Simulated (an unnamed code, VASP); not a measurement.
# PbO2 in VASP and in the unnamed code

Contents of INCAR:

```
PREC = Accurate
ENCUT = 520
EDIFF = 1E-6
ISMEAR = 0
SIGMA = 0.1
LREAL = F
LASPH = T
NELM = 100
ALGO = Normal
ISIF = 2
LWAVE = F
LCHARG = F
GGA = PS
NBANDS = 20
```

File KPOINTS:

```
Automatic mesh
0
Gamma
  12 12 12
```

File POSCAR:

```
PbO2
1.0
    0.0000000000      2.8470889704      2.8065590904
    2.8470889704      0.0000000000      2.8065590904
    2.8470889704      2.8470889704      0.0000000000
Pb O
1 2
Direct
   -0.0157018995     -0.0157018995      0.0157018995
    0.2578509498      0.2578509498      0.2421490502
    0.7578509498      0.7578509498      0.7421490502
```

Input for the unnamed code:

```yaml
crystal:
  lattice:
    - [0.0, 2.8470889704, 2.8065590904]
    - [2.8470889704, 0.0, 2.8065590904]
    - [2.8470889704, 2.8470889704, 0.0]
  atoms:
    - { symbol: Pb, position: [-0.0157018995, -0.0157018995, 0.0157018995] }
    - { symbol: O, position: [0.2578509498, 0.2578509498, 0.2421490502] }
    - { symbol: O, position: [0.7578509498, 0.7578509498, 0.7421490502] }
basis:
  ecutwfc: 420
kpoints:
  mp_grid: { grid: [12, 12, 12] }
hamiltonian:
  xc: pbesol
scf:
  occupations: { method: gaussian, width: 0.1 }
output:
  forces: true
  stress: true
  eigenvalues: true
```

Alike in both runs: task single point; functional PBEsol; k mesh 12 × 12 × 12; occupations gaussian, width 0.1 eV; no spin polarisation.

|  | VASP | unnamed code |
| --- | --- | --- |
| version | VASP 6.6.1 | unnamed code |
| potentials or method | VASP PAW PBE potentials, release 64 (Pb_d, O) | scalar-relativistic, plane waves, PAW |
| plane-wave cutoff (eV) | 520 | 420 |
| valence electrons in the cell | 26 | 26 |

```csv
,VASP,unnamed code,unnamed code less VASP
gap on the k mesh at the Fermi level (eV),none,none,-
pressure (GPa),-17.0,-17.1,-0.09
"traceless stress, the component that is largest in VASP (GPa)",1.76,1.79,+0.026
rms of the force components (eV/Å),0.121,0.115,-0.0064
```

VASP's potentials were made for PBE, not for PBEsol. Atom by atom the forces differ by 0.006 eV/Å (rms over components). A gap of «none» marks a metal or a gap that the smearing closes.

Neither program's run includes spin-orbit coupling.

Run times:

- unnamed code: 11 s of wall time on 1 thread (processor not recorded), started by `dft run input.yaml --threads 1 --pin off --max-ram 1331MiB --backend cpu --events-out ev --progress --plain --runs-dir out`.

Each time is that of a single run on a host shared with other jobs, which can slow it. A run may also have computed things that aren't shown. The unnamed code was a development build. These times show the scale of the cost.
